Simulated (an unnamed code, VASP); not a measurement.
## One calculation of ZnO, two programs

```xyz
4
Lattice="3.2494 0.0000 0.0000 -1.6247 2.8141 0.0000 0.0000 0.0000 5.3079" Properties=species:S:1:pos:R:3 pbc="T T T"
Zn    0.0000    1.8760    0.0168
Zn    1.6247    0.9380    2.6708
O     0.0000    1.8760    2.0113
O     1.6247    0.9380    4.6652
```

Change from the starting cell: z stretched by +2 %, ions relaxed.

Alike in both runs: functional PBE; k mesh 11 × 11 × 6; occupations fermi-dirac, width 0.02 eV; no spin polarisation.

The unnamed code relaxed the structure, and its values are those at the end. VASP's run is a single point on that final structure, the one shown.

|  | VASP | unnamed code |
| --- | --- | --- |
| version | VASP 6.6.1 | unnamed code |
| potentials or method | VASP PAW PBE potentials, release 64 (Zn, O) | plane-wave PAW, scalar-relativistic |
| plane-wave cutoff (eV) | 600 | 420 |
| valence electrons in the cell | 36 | 36 |

```csv
,VASP,unnamed code,unnamed code less VASP
gap on the k mesh at the Fermi level (eV),0.74,0.75,+0.014
pressure (GPa),2.9,2.1,-0.80
rms of the force components (eV/Å),0.004,0.006,+0.0016
```

The unnamed code's warnings: stress scf threshold loose.

Cost of the runs:

|  | unnamed code | VASP |
| --- | --- | --- |
| wall time | 6.1 s | not given |
| run on | 1 thread | 1 core |
| processor | AMD EPYC 9R45 (Zen 5) | AMD EPYC 7R43 (Zen 3) |
| launch command | `dft run input.yaml --threads 1 --pin off --max-ram 3072MiB --backend cpu --events-out ev --progress --plain --runs-dir out` | `mpirun -np 1 vasp_std > vasp.out` |

Each time is that of a single run on a shared host, so it is rough. The unnamed code's time covers its whole relaxation, of 4 steps. The unnamed code was a development build.
